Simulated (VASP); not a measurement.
Here is a VASP 6.6.1 calculation.

Contents of INCAR:

```
ALGO = Normal
EDIFF = 1E-7
ENCUT = 520
GGA = PE
ISIF = 2
ISMEAR = 0
LASPH = T
LCHARG = F
LREAL = F
LWAVE = F
NBANDS = 36
NELM = 60
PREC = Accurate
SIGMA = 0.15
```

Contents of KPOINTS:

```
k-points
0
Gamma
  10 10 10
```

The input POSCAR:

```
CoSi
1.0
    4.4308490675      0.0000000000      0.0000000000
    0.0000000000      4.4308490675      0.0000000000
    0.0000000000      0.0000000000      4.4308490675
Co Si
4 4
Direct
    0.1567461282      0.1567461282      0.1567461282
    0.3432538718      0.8432538718      0.6567461282
    0.6567461282      0.3432538718      0.8432538718
    0.8432538718      0.6567461282      0.3432538718
    0.8441509711      0.8441509711      0.8441509711
    0.6558490289      0.1558490289      0.3441509711
    0.3441509711      0.6558490289      0.1558490289
    0.1558490289      0.3441509711      0.6558490289
```

Potentials or basis: VASP PAW PBE potentials, release 64 (Co, Si).

Launch:

```console
$ cat potpaw_PBE.64/Co/POTCAR potpaw_PBE.64/Si/POTCAR > POTCAR
$ mpirun -np 1 vasp_std > vasp.out
```

Question: Predict the band gap on the k mesh.

Answer: Zero (bands 26 and 27 overlap by 0.23 eV).

Question: Predict the largest force.

Answer: 0.759 eV/Å.

Question: Estimate the pressure.

Answer: -0.4 GPa.

Forces on the atoms (eV/Å):
```
Co  -0.438 -0.438 -0.438
Co   0.438  0.438 -0.438
Co  -0.438  0.438  0.438
Co   0.438 -0.438  0.438
Si  -0.057 -0.057 -0.057
Si   0.057  0.057 -0.057
Si  -0.057  0.057  0.057
Si   0.057 -0.057  0.057
```

Caveat: the cell differs from its parent crystal (atoms displaced along a vibrational mode). Spin polarisation is off, so any magnetic state and its effect on volume and gap are missing.

Run time: the PBE single point behind this (8 atoms in its input) took 1.9 min (wall time) on one MPI rank of Intel Xeon 6975P-C (Granite Rapids). The host was shared, so the time is rough.
